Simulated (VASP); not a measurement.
# Al2InN3 (Cmmm) in VASP: single point with PBE

Aim: the single point of Al2InN3 with PBE.

Program: VASP 6.6.1. These are calculated values, not measurements. Logs are shortened: lines on timing, memory, paths and dates and some standing lists are left out, and cuts for length are marked.

**1. The cell of the first run**

The structure is orthorhombic, space group Cmmm (No. 65). The conventional cell has a = 4.996 Å, b = 10.120 Å, c = 2.798 Å, α = 90.00°, β = 90.00°, γ = 90.00°. Within 2.5 Å of Al (site symmetry m2m) lie 5 N at 1.89 to 1.98 Å. In (site symmetry mmm) has 10 N at 2.50 to 3.15 Å and 2 In at 2.80 Å and 6 Al at 3.13 to 3.17 Å within 3.3 Å. N (site symmetry mmm) has 2 Al at 1.89 Å and 2 In at 2.50 Å within 2.5 Å. N (site symmetry 2/m) has 4 Al at 1.98 Å and 2 N at 2.50 Å within 2.6 Å.

The cell was generated, and may not be a known phase.

**2. Single point, PBE**

INCAR reads:

```
PREC = Accurate ; ENCUT = 600
EDIFF = 1E-6 ; ISMEAR = 0
SIGMA = 0.15 ; LREAL = False
LASPH = True ; NELM = 120
ALGO = Normal ; ISIF = 2
LWAVE = False ; LCHARG = False
GGA = PE ; NBANDS = 26
GGA_COMPAT = False
```

KPOINTS reads:

```
regular mesh
0
Gamma
  3 3 4
```

POSCAR reads:

```
Al2InN3
1.0
    2.4979426970     -5.0597752635      0.0000000000
    2.4979426970      5.0597752635      0.0000000000
    0.0000000000      0.0000000000      2.7977511328
Al In N
2 1 3
Direct
    0.1863640607      0.8136359393      0.0000000000
    0.8136359393      0.1863640607      0.0000000000
    0.5000000000      0.5000000000      0.0000000000
    0.0000000000      0.0000000000      0.0000000000
    0.5000000000      0.0000000000      0.5000000000
    0.0000000000      0.5000000000      0.5000000000
```

Potentials or basis: VASP PAW PBE potentials, release 64 (Al, In_d, N).

Command:

```console
$ cat potpaw_PBE.64/Al/POTCAR potpaw_PBE.64/In_d/POTCAR potpaw_PBE.64/N/POTCAR > POTCAR
$ mpirun -np 1 vasp_std > vasp.out
```

OUTCAR:

```text
PREC = Accurate
   ENCUT = 600
   EDIFF = 1E-6
   ISMEAR = 0
   LREAL = False
   LASPH = True
   NELM = 120
   ISIF = 2
   GGA = PE

 ion  position               nearest neighbor table
   1  0.186  0.814  0.000-   4 1.89   5 1.98   6 1.98   5 1.98   6 1.98   2 2.81   2 2.81   3 3.13
                             3 3.13   3 3.17
   2  0.814  0.186  0.000-   4 1.89   5 1.98   6 1.98   5 1.98   6 1.98   1 2.81   1 2.81   3 3.13
                             3 3.13   3 3.17
   3  0.500  0.500  0.000-   4 2.50   4 2.50   1 3.13   1 3.13   2 3.13   2 3.13   1 3.17   2 3.17

   4  0.000  0.000  0.000-   1 1.89   2 1.89   3 2.50   3 2.50
   5  0.500  0.000  0.500-   1 1.98   2 1.98   1 1.98   2 1.98
   6  0.000  0.500  0.500-   1 1.98   2 1.98   1 1.98   2 1.98

  LATTYP: Found a base centered orthorhombic cell.
 ALAT       =     4.9958853940
 B/A-ratio  =     2.0255769957
 C/A-ratio  =     0.5600110715

  Lattice vectors:

 A1 = (   2.4979426970,  -5.0597752635,   0.0000000000)
 A2 = (   2.4979426970,   5.0597752635,   0.0000000000)
 A3 = (   0.0000000000,   0.0000000000,   2.7977511328)

Analysis of symmetry for initial positions (statically):
=====================================================================
 Subroutine PRICEL returns:
 Original cell was already a primitive cell.

 Routine SETGRP: Setting up the symmetry group for a
 base centered orthorhombic supercell.

 Subroutine GETGRP returns: Found  8 space group operations
 (whereof  8 operations were pure point group operations)
 out of a pool of  8 trial point group operations.

The static configuration has the point symmetry D_2h.

Analysis of symmetry for dynamics (positions and initial velocities):
=====================================================================
 Subroutine PRICEL returns:
 Original cell was already a primitive cell.

 Routine SETGRP: Setting up the symmetry group for a
 base centered orthorhombic supercell.

 Subroutine GETGRP returns: Found  8 space group operations
 (whereof  8 operations were pure point group operations)
 out of a pool of  8 trial point group operations.

The dynamic configuration has the point symmetry D_2h.

 Subroutine INISYM returns: Found  8 space group operations
 (whereof  8 operations are pure point group operations),
 and found     1 'primitive' translations

----------------------------------------------------------------------------------------

                                     Primitive cell

  volume of cell :      70.7217

  direct lattice vectors                    reciprocal lattice vectors
     2.497942697 -5.059775263  0.000000000     0.200164720 -0.098818618  0.000000000
     2.497942697  5.059775263  0.000000000     0.200164720  0.098818618  0.000000000
     0.000000000  0.000000000  2.797751133     0.000000000  0.000000000  0.357429933

  length of vectors
     5.642786850  5.642786850  2.797751133     0.223228659  0.223228659  0.357429933

  position of ions in fractional coordinates (direct lattice)
     0.186364061  0.813635939  0.000000000
     0.813635939  0.186364061  0.000000000
     0.500000000  0.500000000  0.000000000
     0.000000000  0.000000000  0.000000000
     0.500000000  0.000000000  0.500000000
     0.000000000  0.500000000  0.500000000

  ion indices of the primitive-cell ions
   primitive index   ion index
                 1           1
                 2           2
                 3           3
                 4           4
                 5           5
                 6           6

----------------------------------------------------------------------------------------

 KPOINTS: regular mesh

Automatic generation of k-mesh.
 Grid dimensions read from file:
 generate k-points for:    3    3    4

 Generating k-lattice:

  Cartesian coordinates                     Fractional coordinates (reciprocal lattice)
     0.066721573 -0.032939539  0.000000000     0.333333333  0.000000000  0.000000000
     0.066721573  0.032939539  0.000000000     0.000000000  0.333333333  0.000000000
     0.000000000  0.000000000  0.089357483     0.000000000  0.000000000  0.250000000

  Length of vectors
     0.074409553  0.074409553  0.089357483

  Shift w.r.t. Gamma in fractional coordinates (k-lattice)
     0.000000000  0.000000000  0.000000000

 Subroutine IBZKPT returns following result:
 ===========================================

 Found     12 irreducible k-points:

 Following reciprocal coordinates:
            Coordinates               Weight
  0.000000  0.000000  0.000000      1.000000
  0.333333 -0.000000  0.000000      4.000000
  0.333333  0.333333  0.000000      2.000000
 -0.333333  0.333333  0.000000      2.000000
  0.000000  0.000000  0.250000      2.000000
  0.333333 -0.000000  0.250000      8.000000
  0.333333  0.333333  0.250000      4.000000
 -0.333333  0.333333  0.250000      4.000000
  0.000000  0.000000  0.500000      1.000000
  0.333333 -0.000000  0.500000      4.000000
  0.333333  0.333333  0.500000      2.000000
 -0.333333  0.333333  0.500000      2.000000
   k-points           NKPTS =     12   k-points in BZ     NKDIM =     12   number of bands    NBANDS=     26
   number of dos      NEDOS =    301   number of ions     NIONS =      6
   total plane-waves  NPLWV =  55296
   dimension x,y,z NGX =    48 NGY =   48 NGZ =   24
   dimension x,y,z NGXF=    96 NGYF=   96 NGZF=   48
   ions per type =               2   1   3
   NGX,Y,Z   is equivalent  to a cutoff of  14.14, 14.14, 14.26 a.u.
   NGXF,Y,Z  is equivalent  to a cutoff of  28.28, 28.28, 28.52 a.u.
 SYSTEM =  unknown system
   PREC   = accura    normal or accurate (medium, high low for compatibility)
   ISTART =      0    job   : 0-new  1-cont  2-samecut
   ICHARG =      2    charge: 1-file 2-atom 10-const
   ISPIN  =      1    spin polarized calculation?
   LNONCOLLINEAR =      F non collinear calculations
   LSORBIT =      F    spin-orbit coupling
   LASPH  =      T    aspherical Exc in radial PAW
   ENCUT  =  600.0 eV  44.10 Ry    6.64 a.u.  11.27 11.27  5.59*2*pi/ulx,y,z
   NELM   =    120;   NELMIN=  2; NELMDL= -5     # of ELM steps
   EDIFF  = 0.1E-05   stopping-criterion for ELM
   LREAL  =      F    real-space projection
   EDIFFG = 0.1E-04   stopping-criterion for IOM
   NSW    =      0    number of steps for IOM
   IBRION =     -1    ionic relax: 0-MD 1-quasi-New 2-CG
   NFREE  =      0    steps in history (QN), initial steepest desc. (CG)
   ISIF   =      2    stress and relaxation
   ISYM   =      2    0-nonsym 1-usesym 2-fastsym
   POTIM  = 0.5000    time-step for ionic-motion
   TEBEG  =    0.0;   TEEND  =   0.0 temperature during run
   PSTRESS=    0.0 pullay stress
   NELECT =      34.0000    total number of electrons
   NUPDOWN=      -1.0000    fix difference up-down
   EMIN   =  10.00;   EMAX   =-10.00  energy-range for DOS
   EFERMI =   0.00;   METHOD = LEGACY
   ISMEAR =     0;   SIGMA  =   0.15  broadening in eV -4-tet -1-fermi 0-gaus
   EFERMI_NEDOS =   21; number of points for ismear=-14 and -15
   IALGO  =     38    algorithm
   IMIX   =      4    mixing-type and parameters
     AMIX     =   0.40;   BMIX     =  1.00
     AMIX_MAG =   1.60;   BMIX_MAG =  1.00
  volume/ion in A,a.u.               =      11.79        79.54
  Fermi-wavevector in a.u.,A,eV,Ry     =   1.282479  2.423534 22.378210  1.644752
  Thomas-Fermi vector in A             =   2.414788
   LORBIT       =      0    0 simple, 1 ext, 2 COOP (PROOUT), +10 PAW based schemes
   GGA     = PE    functional components
   LHFCALC =     F    Hartree Fock is set to
   AEXX    =    0.0000 exact exchange contribution
   IVDW    =     0    specifies the selected vdW correction
   LEPSILON=     F    determine dielectric tensor
   LRPA    =     F    only Hartree local field effects (RPA)
 non-spin polarized calculation
 Gauss-broadening in eV      SIGMA  =   0.15
  energy-cutoff  :      600.00
  volume of cell :       70.72
 maximum number of plane-waves:      2375
 NGX is ok and might be reduce to    48

 number of electron      34.0000005 magnetization

 Free energy of the ion-electron system (eV)
  ---------------------------------------------------
  ext. energy  EPLUGINS =         0.00000000
  ---------------------------------------------------
  free energy    TOTEN  =       -36.11103967 eV

  energy without entropy =      -36.09296195  energy(sigma->0) =      -36.10200081

 E-fermi :   7.4835     XC(G=0): -11.1902

 val. band max:        7.4207767796   @ k =   0.3333  -0.0000   0.2500
 cond. band min:       7.6162828710   @ k =   0.3333   0.3333   0.0000
 fundamental gap:      0.1955060914
 Fermi energy:         7.4835126466

 k-point     1 :       0.0000    0.0000    0.0000
  band No.  band energies     occupation
      1      -8.7698      2.00000
      2      -7.6481      2.00000
      3      -7.3500      2.00000
      4      -7.0412      2.00000
      5      -6.7433      2.00000
      6      -6.6242      2.00000
[... 18 lines left out ...]
     25      18.9906      0.00000
     26      19.1624      0.00000

 k-point     2 :       0.3333   -0.0000    0.0000
  band No.  band energies     occupation
      1      -8.2638      2.00000
      2      -7.6303      2.00000
      3      -7.2761      2.00000
      4      -7.0513      2.00000
      5      -6.7435      2.00000
      6      -6.6262      2.00000
[... 18 lines left out ...]
     25      18.6954      0.00000
     26      19.7415      0.00000

 k-point     3 :       0.3333    0.3333    0.0000
  band No.  band energies     occupation
      1      -8.0583      2.00000
      2      -7.6519      2.00000
      3      -7.4002      2.00000
      4      -6.8993      2.00000
      5      -6.7529      2.00000
      6      -6.7438      2.00000
[... 224 lines left out ...]
 k-point    11 :       0.3333    0.3333    0.5000
  band No.  band energies     occupation
      1      -7.3245      2.00000
      2      -7.1221      2.00000
      3      -6.9519      2.00000
      4      -6.8679      2.00000
      5      -6.5882      2.00000
      6      -6.2807      2.00000
[... 18 lines left out ...]
     25      16.8599      0.00000
     26      16.9990      0.00000

 k-point    12 :      -0.3333    0.3333    0.5000
  band No.  band energies     occupation
      1      -7.3785      2.00000
      2      -7.1433      2.00000
      3      -7.1081      2.00000
      4      -6.8598      2.00000
      5      -6.6700      2.00000
      6      -6.6276      2.00000
[... 18 lines left out ...]
     25      16.6704      0.00000
     26      17.3002      0.00000

------------------------ aborting loop because EDIFF is reached ----------------------------------------

  FORCE on cell =-STRESS in cart. coord.  units (eV):
  Direction    XX          YY          ZZ          XY          YZ          ZX
  --------------------------------------------------------------------------------------
  -------------------------------------------------------------------------------------
  Total       -0.1580549     -0.0569812     -0.2038086     -0.0000000      0.0000000      0.0000000
  in kB       -3.5806818     -1.2908908     -4.6172180     -0.0000000      0.0000000      0.0000000
  external PRESSURE =      -3.1629302 kB  Pullay stress =       0.0000000 kB

 VOLUME and BASIS-vectors are now :
 -----------------------------------------------------------------------------
  energy-cutoff  :      600.00
  volume of cell :       70.72
      direct lattice vectors                 reciprocal lattice vectors
     2.497942697 -5.059775263  0.000000000     0.200164720 -0.098818618  0.000000000
     2.497942697  5.059775263  0.000000000     0.200164720  0.098818618  0.000000000
     0.000000000  0.000000000  2.797751133     0.000000000  0.000000000  0.357429933

 POSITION                                       TOTAL-FORCE (eV/Angst)
 -----------------------------------------------------------------------------------
      2.49794      3.17385      0.00000        -0.000000     -0.013639     -0.000000
      2.49794     -3.17385      0.00000        -0.000000      0.013639      0.000000
      2.49794      0.00000      0.00000         0.000000      0.000000      0.000000
      0.00000      0.00000      0.00000        -0.000000      0.000000      0.000000
      1.24897     -2.52989      1.39888        -0.000000     -0.000000      0.000000
      1.24897      2.52989      1.39888        -0.000000     -0.000000      0.000000
 -----------------------------------------------------------------------------------
    total drift:                                0.000000     -0.000000     -0.000000

  FREE ENERGIE OF THE ION-ELECTRON SYSTEM (eV)
  ---------------------------------------------------
  free  energy   TOTEN  =       -36.1110396678 eV

  energy  without entropy=      -36.0929619549  energy(sigma->0) =      -36.10200081
```

It took 30 s on 1 thread of Intel Xeon 8481C, shared host; peak memory 0.23 GiB.

What came out:

```yaml
Free_energy: -36.1110 eV
Pressure: -0.3 GPa
Largest_force: 0.014 eV/Å
Band_gap_on_the_k_mesh: zero (bands 17 and 18 overlap by 0.68 eV)
```

Forces on the atoms (eV/Å):
```
Al   0.000 -0.014  0.000
Al   0.000  0.014  0.000
In   0.000  0.000  0.000
N    0.000  0.000  0.000
N    0.000  0.000  0.000
N    0.000  0.000  0.000
```

Levels at points of the mesh, in eV from the Fermi level:
```csv
k point,band 14,band 15,band 16,band 17,band 18,band 19,band 20,band 21
"(0.00, 0.00, 0.00)",-1.78,-0.85,-0.63,0.62,0.79,4.83,5.24,5.65
"(0.00, 0.00, 0.50)",-2.67,-2.49,-1.32,0.26,0.37,1.14,1.82,6.30
```

Caveat: the k points lie up to 0.56 Å⁻¹ apart, too coarse for converged energies and pressures of a metal; semilocal functionals underestimate gaps, and a narrow one can read as zero; spin-orbit coupling is left out, which moves the levels of the heavy elements.

The gap in the log of VASP goes by the Fermi energy; the results here count the filled bands.